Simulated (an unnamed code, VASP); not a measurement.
## PbSe: VASP beside the unnamed code

The input POSCAR:

```
PbSe
1.0
    0.0000000000      3.0574840155      3.0574840155
    3.0574840155      0.0000000000      3.0574840155
    3.0574840155      3.0574840155      0.0000000000
Pb Se
1 1
Direct
    0.0000000000      0.0000000000      0.0000000000
    0.5000000000      0.5000000000      0.5000000000
```

INCAR.step1

```
SYSTEM = PbSe
PREC = Accurate
ENCUT = 550
ISMEAR = 0
SIGMA = 0.01
LREAL = .False.
LASPH = .True.
NELM = 120
NBANDS = 17
GGA = PE
ALGO = Normal
EDIFF = 1E-5
LWAVE = .True.
LCHARG = .False.
GGA_COMPAT = .False.
```

The input INCAR.step2:

```
SYSTEM = PbSe
PREC = Accurate
ENCUT = 550
EDIFF = 1E-6
ISMEAR = 0
SIGMA = 0.01
LREAL = .False.
LASPH = .True.
NELM = 120
ALGO = Normal
ISIF = 2
LWAVE = .False.
LCHARG = .False.
METAGGA = R2SCAN
LMIXTAU = .True.
NBANDS = 17
ISTART = 1
GGA_COMPAT = .False.
```

KPOINTS

```
regular mesh
0
Gamma
  6 6 6
  0 0 0
```

Input for the unnamed code:

```yaml
crystal:
  lattice:
    - [0.0, 3.0574840155, 3.0574840155]
    - [3.0574840155, 0.0, 3.0574840155]
    - [3.0574840155, 3.0574840155, 0.0]
  atoms:
    - { symbol: Pb, position: [0.0, 0.0, 0.0] }
    - { symbol: Se, position: [0.5, 0.5, 0.5] }
kpoints:
  mp_grid: { grid: [6, 6, 6] }
hamiltonian:
  xc: r2scan
scf:
  occupations: { method: fixed }
  n_extra_bands: 4
output:
  forces: true
  stress: true
  eigenvalues: true
```

Alike in both runs: task single point; functional r2SCAN; k mesh 6 × 6 × 6; no spin polarisation.

```csv
,VASP,unnamed code
version,VASP 6.6.1,unnamed code
potentials or method,"VASP PAW PBE potentials, release 64 (Pb_d, Se)","plane waves, PAW"
plane-wave cutoff (eV),550,500
occupations,"gaussian, width 0.01 eV",fixed
valence electrons in the cell,20,30
```

```csv
,VASP,unnamed code,unnamed code less VASP
gap on the k mesh at the Fermi level (eV),0.57,0.56,-0.007
pressure (GPa),1.7,1.7,-0.03
```

VASP's potentials were made for PBE, not for r2SCAN. VASP's potentials hold 20 valence electrons a cell and the unnamed code's 30, so a difference there can come from the potentials and not from the codes.

Neither program's run includes spin-orbit coupling.

Run times:

|  | VASP | unnamed code |
| --- | --- | --- |
| wall time | not given | 3.2 s |
| run on | 1 core | 2 threads |
| processor | Intel Xeon 8259CL | Intel Xeon at 2.5 GHz (Skylake/Cascade Lake) |
| launch command | `mpirun -np 1 vasp_std > vasp.out` | `dft run input.yaml --threads 2 --pin off --max-ram 3686MiB --backend cpu --events-out ev --progress --plain --runs-dir out` |

Each run was timed once on a host shared with other jobs, which can slow it. A time includes anything else that the run computed. The unnamed code was a development build.
